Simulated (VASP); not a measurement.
# ZrTi2C3 in VASP: further runs

Runs on ZrTi2C3. Level: PBE. Tasks: relaxation of cell and atoms, single point.

All numbers are computed with VASP 6.6.1; they aren't measurements. Logs are shortened: lines on timing, memory, paths and dates and some standing lists are left out, and cuts for length are marked.

### Step 1. The cell of the first run

It takes space group P-3m1 (No. 164, trigonal). The conventional cell has a = 3.170 Å, b = 3.170 Å, c = 7.689 Å, α = 90.00°, β = 90.00°, γ = 120.00°. Within 3.0 Å of Zr (site symmetry -3m) lie 6 C at 2.30 Å. Ti (site symmetry 3m) has 6 C at 2.20 Å within 2.9 Å. Within 2.9 Å of C (site symmetry 3m) lie 3 Ti at 2.20 Å and 3 Zr at 2.30 Å. C (site symmetry -3m) has 6 Ti at 2.20 Å within 2.9 Å.

### Step 2. Relaxation of cell and atoms, PBE

File INCAR:

```
PREC = Accurate
ENCUT = 600
EDIFF = 1E-7
ISMEAR = 0
SIGMA = 0.1
LREAL = F
LASPH = T
NELM = 100
ALGO = Normal
ISIF = 3
LWAVE = F
LCHARG = F
GGA = PE
IBRION = 2
NSW = 100
EDIFFG = -0.01
```

File KPOINTS:

```
Automatic mesh
0
Gamma
  12 12 6
```

File POSCAR:

```
ZrTi2C3
1.0
    3.1699076398      0.0000000000      0.0000000000
   -1.5849538199      2.7452205437      0.0000000000
    0.0000000000      0.0000000000      7.6888804701
Zr Ti C
1 2 3
Direct
    0.0000000000      0.0000000000      0.0000000000
    0.6666666667      0.3333333333      0.3405755337
    0.3333333333      0.6666666667      0.6594244663
    0.3333333333      0.6666666667      0.1818646409
    0.0000000000      0.0000000000      0.5000000000
    0.6666666667      0.3333333333      0.8181353591
```

Potentials or basis: VASP PAW PBE potentials, release 64 (Zr_sv, Ti_sv, C).

Command:

```
> cat potpaw_PBE.64/Zr_sv/POTCAR potpaw_PBE.64/Ti_sv/POTCAR potpaw_PBE.64/C/POTCAR > POTCAR
> mpirun -np 1 vasp_std > vasp.out
```

OUTCAR:

```text
PREC = Accurate
   ENCUT = 600
   EDIFF = 1E-7
   ISMEAR = 0
   LREAL = F
   LASPH = T
   NELM = 100
   ISIF = 3
   GGA = PE
   IBRION = 2
   NSW = 100
   EDIFFG = -0.01

 ion  position               nearest neighbor table
   1  0.000  0.000  0.000-   4 2.30   6 2.30   4 2.30   6 2.30   6 2.30   4 2.30   2 3.19   3 3.19
                             3 3.19   2 3.19   3 3.19   2 3.19
   2  0.667  0.333  0.341-   4 2.20   4 2.20   4 2.20   5 2.20   5 2.20   5 2.20   1 3.19   1 3.19
                             1 3.19
   3  0.333  0.667  0.659-   6 2.20   6 2.20   6 2.20   5 2.20   5 2.20   5 2.20   1 3.19   1 3.19
                             1 3.19
   4  0.333  0.667  0.182-   2 2.20   2 2.20   2 2.20   1 2.30   1 2.30   1 2.30
   5  0.000  0.000  0.500-   2 2.20   3 2.20   3 2.20   2 2.20   2 2.20   3 2.20
   6  0.667  0.333  0.818-   3 2.20   3 2.20   3 2.20   1 2.30   1 2.30   1 2.30

  LATTYP: Found a hexagonal cell.
 ALAT       =     3.1699076398
 C/A-ratio  =     2.4255850150

  Lattice vectors:

 A1 = (   3.1699076398,   0.0000000000,   0.0000000000)
 A2 = (  -1.5849538199,   2.7452205437,   0.0000000000)
 A3 = (   0.0000000000,   0.0000000000,   7.6888804701)

Analysis of symmetry for initial positions (statically):
=====================================================================
 Subroutine PRICEL returns:
 Original cell was already a primitive cell.

 Routine SETGRP: Setting up the symmetry group for a
 hexagonal supercell.

 Subroutine GETGRP returns: Found 12 space group operations
 (whereof 12 operations were pure point group operations)
 out of a pool of 24 trial point group operations.

The static configuration has the point symmetry D_3d.

Analysis of symmetry for dynamics (positions and initial velocities):
=====================================================================
 Subroutine PRICEL returns:
 Original cell was already a primitive cell.

 Routine SETGRP: Setting up the symmetry group for a
 hexagonal supercell.

 Subroutine GETGRP returns: Found 12 space group operations
 (whereof 12 operations were pure point group operations)
 out of a pool of 24 trial point group operations.

The dynamic configuration has the point symmetry D_3d.

 Subroutine INISYM returns: Found 12 space group operations
 (whereof 12 operations are pure point group operations),
 and found     1 'primitive' translations

----------------------------------------------------------------------------------------

                                     Primitive cell

  volume of cell :      66.9094

  direct lattice vectors                    reciprocal lattice vectors
     3.169907640  0.000000000  0.000000000     0.315466605  0.182134729  0.000000000
    -1.584953820  2.745220544  0.000000000     0.000000000  0.364269458  0.000000000
     0.000000000  0.000000000  7.688880470     0.000000000  0.000000000  0.130057946

  length of vectors
     3.169907640  3.169907640  7.688880470     0.364269458  0.364269458  0.130057946

  position of ions in fractional coordinates (direct lattice)
     0.000000000  0.000000000  0.000000000
     0.666666667  0.333333333  0.340575534
     0.333333333  0.666666667  0.659424466
     0.333333333  0.666666667  0.181864641
     0.000000000  0.000000000  0.500000000
     0.666666667  0.333333333  0.818135359

  ion indices of the primitive-cell ions
   primitive index   ion index
                 1           1
                 2           2
                 3           3
                 4           4
                 5           5
                 6           6

----------------------------------------------------------------------------------------

 KPOINTS: Automatic mesh

Automatic generation of k-mesh.
 Grid dimensions read from file:
 generate k-points for:   12   12    6

 Generating k-lattice:

  Cartesian coordinates                     Fractional coordinates (reciprocal lattice)
     0.026288884  0.015177894  0.000000000     0.083333333  0.000000000  0.000000000
     0.000000000  0.030355788  0.000000000     0.000000000  0.083333333  0.000000000
     0.000000000  0.000000000  0.021676324     0.000000000  0.000000000  0.166666667

  Length of vectors
     0.030355788  0.030355788  0.021676324

  Shift w.r.t. Gamma in fractional coordinates (k-lattice)
     0.000000000  0.000000000  0.000000000

 Subroutine IBZKPT returns following result:
 ===========================================

 Found    100 irreducible k-points:

 Following reciprocal coordinates:
            Coordinates               Weight
  0.000000  0.000000  0.000000      1.000000
  0.083333  0.000000  0.000000      6.000000
  0.166667  0.000000  0.000000      6.000000
  0.250000 -0.000000  0.000000      6.000000
  0.333333 -0.000000  0.000000      6.000000
  0.416667 -0.000000  0.000000      6.000000
[... 16 lines left out ...]
  0.166667  0.000000  0.166667      6.000000
  0.000000  0.166667  0.166667      6.000000
 [... further k-points ...]
   k-points           NKPTS =    100   k-points in BZ     NKDIM =    100   number of bands    NBANDS=     28
   number of dos      NEDOS =    301   number of ions     NIONS =      6
   total plane-waves  NPLWV =  50176
   dimension x,y,z NGX =    28 NGY =   28 NGZ =   64
   dimension x,y,z NGXF=    56 NGYF=   56 NGZF=  128
   ions per type =               1   2   3
   NGX,Y,Z   is equivalent  to a cutoff of  14.68, 14.68, 13.84 a.u.
   NGXF,Y,Z  is equivalent  to a cutoff of  29.37, 29.37, 27.68 a.u.
 SYSTEM =  unknown system
   PREC   = accura    normal or accurate (medium, high low for compatibility)
   ISTART =      0    job   : 0-new  1-cont  2-samecut
   ICHARG =      2    charge: 1-file 2-atom 10-const
   ISPIN  =      1    spin polarized calculation?
   LNONCOLLINEAR =      F non collinear calculations
   LSORBIT =      F    spin-orbit coupling
   LASPH  =      T    aspherical Exc in radial PAW
   ENCUT  =  600.0 eV  44.10 Ry    6.64 a.u.   6.33  6.33 15.36*2*pi/ulx,y,z
   NELM   =    100;   NELMIN=  2; NELMDL= -5     # of ELM steps
   EDIFF  = 0.1E-06   stopping-criterion for ELM
   LREAL  =      F    real-space projection
   EDIFFG = -.1E-01   stopping-criterion for IOM
   NSW    =    100    number of steps for IOM
   IBRION =      2    ionic relax: 0-MD 1-quasi-New 2-CG
   NFREE  =      1    steps in history (QN), initial steepest desc. (CG)
   ISIF   =      3    stress and relaxation
   ISYM   =      2    0-nonsym 1-usesym 2-fastsym
   POTIM  = 0.5000    time-step for ionic-motion
   TEBEG  =    0.0;   TEEND  =   0.0 temperature during run
   PSTRESS=    0.0 pullay stress
   NELECT =      48.0000    total number of electrons
   NUPDOWN=      -1.0000    fix difference up-down
   EMIN   =  10.00;   EMAX   =-10.00  energy-range for DOS
   EFERMI =   0.00;   METHOD = LEGACY
   ISMEAR =     0;   SIGMA  =   0.10  broadening in eV -4-tet -1-fermi 0-gaus
   EFERMI_NEDOS =   21; number of points for ismear=-14 and -15
   IALGO  =     38    algorithm
   IMIX   =      4    mixing-type and parameters
     AMIX     =   0.40;   BMIX     =  1.00
     AMIX_MAG =   1.60;   BMIX_MAG =  1.00
  volume/ion in A,a.u.               =      11.15        75.25
  Fermi-wavevector in a.u.,A,eV,Ry     =   1.465524  2.769439 29.222055  2.147760
  Thomas-Fermi vector in A             =   2.581371
   LORBIT       =      0    0 simple, 1 ext, 2 COOP (PROOUT), +10 PAW based schemes
   GGA     = PE    functional components
   LHFCALC =     F    Hartree Fock is set to
   AEXX    =    0.0000 exact exchange contribution
   IVDW    =     0    specifies the selected vdW correction
   LEPSILON=     F    determine dielectric tensor
   LRPA    =     F    only Hartree local field effects (RPA)
 conjugate gradient relaxation of ions
 non-spin polarized calculation
 Gauss-broadening in eV      SIGMA  =   0.10
  energy-cutoff  :      600.00
  volume of cell :       66.91
 maximum number of plane-waves:      2260
 NGX is ok and might be reduce to    28
   NGX = 13   NGY = 13   NGZ = 31

--------------------------------------- Ionic step        1  -------------------------------------------

 number of electron      47.9999996 magnetization

 Free energy of the ion-electron system (eV)
  ---------------------------------------------------
  ext. energy  EPLUGINS =         0.00000000
  ---------------------------------------------------
  free energy    TOTEN  =       -56.55280683 eV

  energy without entropy =      -56.54849813  energy(sigma->0) =      -56.55065248

------------------------ aborting loop because EDIFF is reached ----------------------------------------

  FORCE on cell =-STRESS in cart. coord.  units (eV):
  Direction    XX          YY          ZZ          XY          YZ          ZX
  --------------------------------------------------------------------------------------
  -------------------------------------------------------------------------------------
  Total       -0.1888350     -0.1888350      0.3942235      0.0000000      0.0000000      0.0000000
  in kB       -4.5217466     -4.5217466      9.4398735      0.0000000      0.0000000      0.0000000
  external PRESSURE =       0.1321268 kB  Pullay stress =       0.0000000 kB
[... 105 lines left out ...]
  energy  without entropy=      -56.5495964841  energy(sigma->0) =      -56.55170594

--------------------------------------- Ionic step        4  -------------------------------------------

 number of electron      47.9999996 magnetization

 Free energy of the ion-electron system (eV)
  ---------------------------------------------------
  ext. energy  EPLUGINS =         0.00000000
  ---------------------------------------------------
  free energy    TOTEN  =       -56.55384445 eV

  energy without entropy =      -56.54962115  energy(sigma->0) =      -56.55173280

 E-fermi :   9.4518     XC(G=0): -12.4580

 val. band max:        9.4475332764   @ k =   0.0833   0.0000   0.0000
 cond. band min:       9.4629440432   @ k =   0.5000  -0.0000   0.0000
 fundamental gap:      0.0154107667
 Fermi energy:         9.4517801055

 k-point     1 :       0.0000    0.0000    0.0000
  band No.  band energies     occupation
      1     -47.2524      2.00000
      2     -47.2172      2.00000
      3     -38.4794      2.00000
      4     -23.6319      2.00000
      5     -23.4108      2.00000
      6     -23.3693      2.00000
[... 733 lines left out ...]
     27      11.1995      0.00000
     28      11.5438      0.00000

 [... further k-points ...]

------------------------ aborting loop because EDIFF is reached ----------------------------------------

  FORCE on cell =-STRESS in cart. coord.  units (eV):
  Direction    XX          YY          ZZ          XY          YZ          ZX
  --------------------------------------------------------------------------------------
  -------------------------------------------------------------------------------------
  Total        0.0055190      0.0055190     -0.0129844     -0.0000000      0.0000000      0.0000000
  in kB        0.1321372      0.1321372     -0.3108770     -0.0000000      0.0000000      0.0000000
  external PRESSURE =      -0.0155342 kB  Pullay stress =       0.0000000 kB
[... 21 lines left out ...]
  FREE ENERGIE OF THE ION-ELECTRON SYSTEM (eV)
  ---------------------------------------------------
  free  energy   TOTEN  =       -56.5538444453 eV

  energy  without entropy=      -56.5496211474  energy(sigma->0) =      -56.55173280

 reached required accuracy - stopping structural energy minimisation
```

Wall time 4.8 min (1 thread of Intel Xeon 6975P-C (Granite Rapids), shared host); peak memory 0.39 GiB.

What came out:

```yaml
Free_energy: -56.5538 eV
Relaxed_volume: 11.15 Å³/atom
Relaxed_cell: a = 3.165 Å, b = 3.165 Å, c = 7.712 Å, α = 90.00°, β = 90.00°, γ = 120.00°
Space_group_after_relaxing_to_0.1_Å: P-3m1 (No. 164)
Energy_gained_by_relaxing: 0.2 meV/atom
Ionic_steps: 4
Pressure_after_relaxing: 0.0 GPa
Largest_force_after_relaxing: 0.006 eV/Å
Band_gap_on_the_k_mesh: zero (bands 24 and 25 overlap by 1.15 eV)
```

Forces on the atoms (eV/Å):
```
Zr   0.000  0.000  0.000
Ti   0.000  0.000  0.005
Ti   0.000  0.000 -0.005
C    0.000  0.000 -0.006
C    0.000  0.000  0.000
C    0.000  0.000  0.006
```

Step by step:
```tsv
step	energy change (eV)	largest force (eV/Å)	pressure (GPa)	volume (Å³)
1	0.0000	0.0549	0.01	66.91
2	-0.0010	0.0355	0.00	66.92
3	-0.0010	0.0266	0.00	66.92
4	-0.0010	0.0063	0.00	66.92
```

Final structure:
```
CELL_PARAMETERS angstrom
3.16526 0.00000 0.00000
-1.58263 2.74120 0.00000
0.00000 0.00000 7.71244
ATOMIC_POSITIONS crystal
Zr 0.00000 0.00000 0.00000
Ti 0.66667 0.33333 0.34065
Ti 0.33333 0.66667 0.65935
C 0.33333 0.66667 0.18154
C 0.00000 0.00000 0.50000
C 0.66667 0.33333 0.81846
```

### Step 3. Single point, PBE

File INCAR:

```
ALGO = Normal
EDIFF = 1E-7
ENCUT = 520
GGA = PE
ISIF = 2
ISMEAR = 0
LASPH = T
LCHARG = F
LREAL = F
LWAVE = F
NBANDS = 60
NELM = 80
PREC = Accurate
SIGMA = 0.2
```

File KPOINTS:

```
k-points
0
Gamma
  8 4 4
```

File POSCAR:

```
ZrTi2C3
1.0
    1.5827551295     -2.7407289089      0.0000824640
   -4.7472497864     -2.7401293248      0.0001202766
   -0.0000259849      0.0002760409     -7.7070361970
Zr Ti C
2 4 6
Direct
    0.4999979681      0.5000022863      0.0000022216
   -0.0000047866     -0.0000011331      0.0000050233
    0.9999681811      0.6666780588      0.6593817011
    0.5000113548      0.1666802689      0.6593821519
    0.5000707842      0.8333327275      0.3406174965
    0.9999592358      0.3333287821      0.3406182938
    0.4999840154      0.8333335511      0.8182964710
    1.0000069146      0.3333455466      0.8183016238
    0.5000286371      0.5000000949      0.4999973339
    0.9999705498      0.0000030590      0.4999994551
    0.9999808403      0.6666504548      0.1816953181
    0.5000263053      0.1666463029      0.1817029099
```

Potentials or basis: VASP PAW PBE potentials, release 64 (Zr_sv, Ti_sv, C).

Command:

```
> cat potpaw_PBE.64/Zr_sv/POTCAR potpaw_PBE.64/Ti_sv/POTCAR potpaw_PBE.64/C/POTCAR > POTCAR
> mpirun -np 1 vasp_std > vasp.out
```

OUTCAR:

```text
EDIFF = 1E-7
   ENCUT = 520
   GGA = PE
   ISIF = 2
   ISMEAR = 0
   LASPH = T
   LREAL = F
   NELM = 80
   PREC = Accurate

 ion  position               nearest neighbor table
   1  0.500  0.500  0.000-  11 2.30   8 2.30   7 2.30  12 2.30  11 2.30   8 2.30   2 3.16   2 3.16
                             2 3.16   2 3.17   5 3.20   4 3.20   6 3.20   3 3.20   6 3.20   3 3.20
   2  1.000  1.000  0.000-  12 2.30   7 2.30  11 2.30   8 2.30  12 2.30   7 2.30   1 3.16   1 3.16
                             1 3.16   1 3.17   6 3.20   5 3.20   3 3.20   4 3.20   4 3.20   5 3.20
   3  1.000  0.667  0.659-   7 2.20   8 2.20   7 2.20   9 2.20  10 2.20   9 2.20   2 3.20   1 3.20
                             1 3.20
   4  0.500  0.167  0.659-   8 2.20   7 2.20   8 2.20   9 2.20  10 2.20  10 2.20   1 3.20   2 3.20
                             2 3.20
   5  0.500  0.833  0.341-  12 2.20  11 2.20  11 2.20  10 2.20   9 2.20  10 2.20   1 3.20   2 3.20
                             2 3.20
   6  1.000  0.333  0.341-  12 2.20  11 2.20  12 2.20  10 2.20   9 2.20   9 2.20   2 3.20   1 3.20
                             1 3.20
   7  0.500  0.833  0.818-   3 2.20   4 2.20   3 2.20   2 2.30   1 2.30   2 2.30
[... 1736 lines left out ...]

  FORCE on cell =-STRESS in cart. coord.  units (eV):
  Direction    XX          YY          ZZ          XY          YZ          ZX
  --------------------------------------------------------------------------------------
  -------------------------------------------------------------------------------------
  Total        0.2820948      0.3499179      0.1710588      0.0036168     -0.0053381     -0.0306727
  in kB        3.3804292      4.1931751      2.0498509      0.0433418     -0.0639683     -0.3675602
  external PRESSURE =       3.2078184 kB  Pullay stress =       0.0000000 kB

 VOLUME and BASIS-vectors are now :
 -----------------------------------------------------------------------------
  energy-cutoff  :      520.00
  volume of cell :      133.70
      direct lattice vectors                 reciprocal lattice vectors
     1.582755129 -2.740728909  0.000082464     0.157951840 -0.273650164 -0.000010334
    -4.747249786 -2.740129325  0.000120277    -0.157986402 -0.091236236 -0.000002735
    -0.000025985  0.000276041 -7.707036197    -0.000000775 -0.000004352 -0.129751564

 POSITION                                       TOTAL-FORCE (eV/Angst)
 -----------------------------------------------------------------------------------
     -1.58226     -2.74043      0.00008         0.000407      0.000517      0.000393
     -3.16450     -5.48084      0.00016         0.000258     -0.000390      0.000898
     -1.58220     -4.56724     -5.08172         0.000524     -0.000905      0.013250
      0.00011     -1.82694     -5.08182        -0.000276      0.000780      0.013191
     -3.16456     -3.65390     -2.62501        -0.000435      0.002225     -0.013426
      0.00029     -3.65389     -2.62503         0.001108     -0.001199     -0.013516
     -3.16471     -3.65354     -6.30650        -0.000896     -0.000387     -0.013956
     -1.58248     -0.91320     -6.30664        -0.000449      0.001007     -0.013379
     -1.58222     -2.74037     -3.85340        -0.000482      0.000768     -0.000061
      1.58268     -2.74052     -3.85343         0.000500     -0.000915      0.000012
     -1.58204     -4.56733     -1.40017         0.000382     -0.001366      0.012872
      0.00030     -1.82702     -1.40033        -0.000641     -0.000133      0.013722
 -----------------------------------------------------------------------------------
    total drift:                               -0.000002     -0.000007     -0.000063

  FREE ENERGIE OF THE ION-ELECTRON SYSTEM (eV)
  ---------------------------------------------------
  free  energy   TOTEN  =      -113.1179584408 eV

  energy  without entropy=     -113.0802322819  energy(sigma->0) =     -113.09909536
```

OSZICAR:

```text
N       E                     dE             d eps       ncg     rms          rms(c)
DAV:   1     0.136866433222E+04    0.13687E+04   -0.46276E+04  8160   0.187E+03
[... 12 lines left out ...]
DAV:  14    -0.113117952482E+03    0.40123E-03   -0.25808E-03 11960   0.302E-01    0.336E-02
DAV:  15    -0.113117962248E+03   -0.97661E-05   -0.45710E-04 11880   0.105E-01    0.240E-02
DAV:  16    -0.113117964400E+03   -0.21513E-05   -0.23927E-05 12256   0.356E-02    0.209E-02
DAV:  17    -0.113117961996E+03    0.24039E-05   -0.84874E-06 12152   0.232E-02    0.112E-02
DAV:  18    -0.113117959099E+03    0.28972E-05   -0.73639E-06 11428   0.160E-02    0.533E-03
DAV:  19    -0.113117958412E+03    0.68638E-06   -0.12187E-06  9960   0.523E-03    0.258E-03
DAV:  20    -0.113117958441E+03   -0.28474E-07   -0.44958E-07  8508   0.318E-03
   1 F= -.11311796E+03 E0= -.11309910E+03  d E =-.377262E-01
```

stdout:

```text
POSCAR found type information on POSCAR ZrTiC
 POSCAR found :  3 types and      12 ions
 scaLAPACK will be used
 LDA part: xc-table for (Slater+PW92), standard interpolation
 POSCAR, INCAR and KPOINTS ok, starting setup
 FFT: planning ... GRIDC
 FFT: planning ... GRID_SOFT
 FFT: planning ... GRID
 WAVECAR not read
 entering main loop
```

Run time: 5.7 min. Hardware: 1 thread of Intel Xeon 6975P-C (Granite Rapids), shared host; peak memory 0.53 GiB.

What came out:

```
Free energy            : -113.1180 eV
Pressure               : 0.3 GPa
Largest force          : 0.014 eV/Å
Band gap on the k mesh : zero (bands 48 and 49 overlap by 1.07 eV)
```

Forces in eV/Å, atoms in the order of the input:
```
Zr   0.000  0.001  0.000
Zr   0.000  0.000  0.001
Ti   0.001 -0.001  0.013
Ti   0.000  0.001  0.013
Ti   0.000  0.002 -0.013
Ti   0.001 -0.001 -0.014
C   -0.001  0.000 -0.014
C    0.000  0.001 -0.013
C    0.000  0.001  0.000
C    0.001 -0.001  0.000
C    0.000 -0.001  0.013
C   -0.001  0.000  0.014
```
